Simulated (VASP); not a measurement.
A run of VASP 6.6.1:

File INCAR:

```
ALGO = Normal ; EDIFF = 1E-6
ENCUT = 520 ; GGA = PE
GGA_COMPAT = False ; ISIF = 2
ISMEAR = -1 ; LASPH = True
LCHARG = True ; LELF = True
LREAL = Auto ; LVHAR = True
LWAVE = False ; NBANDS = 89
NELECT = 136.0 ; NELM = 120
PREC = Accurate ; SIGMA = 0.01
```

Contents of KPOINTS:

```
k-points
0
Gamma
  1 1 1
```

Contents of POSCAR:

```
Mg16O17
1.0
   -4.2543812300      4.2543812300      4.2543812300
    4.2543812300     -4.2543812300      4.2543812300
    4.2543812300      4.2543812300     -4.2543812300
Mg O
16 17
Direct
    0.0026845051      0.0025829290      0.0033196698
    0.0025783339      0.2570764865      0.7508725221
    0.0048938701      0.4977786494      0.4985474645
    0.0025946540      0.7501410913      0.2578677512
    0.2572007001      0.0024613509      0.7508619981
    0.2433298947      0.2432046293      0.4962476752
    0.2433208655      0.4955209979      0.2439438520
    0.2571908754      0.7501160098      0.0031889407
    0.4979349621      0.0047446069      0.4985436172
    0.4956455752      0.2431431645      0.2439099511
    0.4979126576      0.4977987845      0.0055267700
    0.4978807979      0.7502047379      0.7509501264
    0.7502728065      0.0024437362      0.2578796238
    0.7502793525      0.2571072511      0.0032234903
    0.7502388080      0.4977190375      0.7508790713
    0.7502473072      0.7500589553      0.4985458066
    0.0066789155      0.0065501901      0.5133281209
   -0.0121144237      0.2441340286      0.2449011895
    0.0066832668      0.5125534309      0.0073038874
    0.0663760569      0.7501081822      0.7508356451
    0.2442643079     -0.0122727407      0.2448796554
    0.2442595493      0.2441279074     -0.0115228309
    0.2562667176      0.4937302472      0.7508756596
    0.2562724593      0.7501272390      0.4944846737
    0.5126801027      0.0065319186      0.0072971456
    0.4938440820      0.2561376478      0.7508776643
    0.4341829474      0.4340054477      0.4347307806
    0.4938311332      0.7501184920      0.2569050276
    0.7502585460      0.0662740980      0.7508913663
    0.7502704916      0.2561149257      0.4944840606
    0.7502701417      0.4936818159      0.2569031338
    0.7502546944      0.7501221435      0.0670978435
    0.7502736703      0.7501606237      0.7509908310
```

Potentials or basis: VASP PAW PBE potentials, release 64 (Mg, O).

Launch:

```sh
$ cat potpaw_PBE.64/Mg/POTCAR potpaw_PBE.64/O/POTCAR > POTCAR
$ mpirun -np 1 vasp_gam > vasp.out
```

Hardware: 1 thread of Intel Xeon 8481C (shared host).

Q: How long does it take, and how much memory?

A: Wall time 100 s on 1 thread of Intel Xeon 8481C, with other jobs on the host, peak memory 0.39 GiB. Counts: scf iterations 17, k points 1.
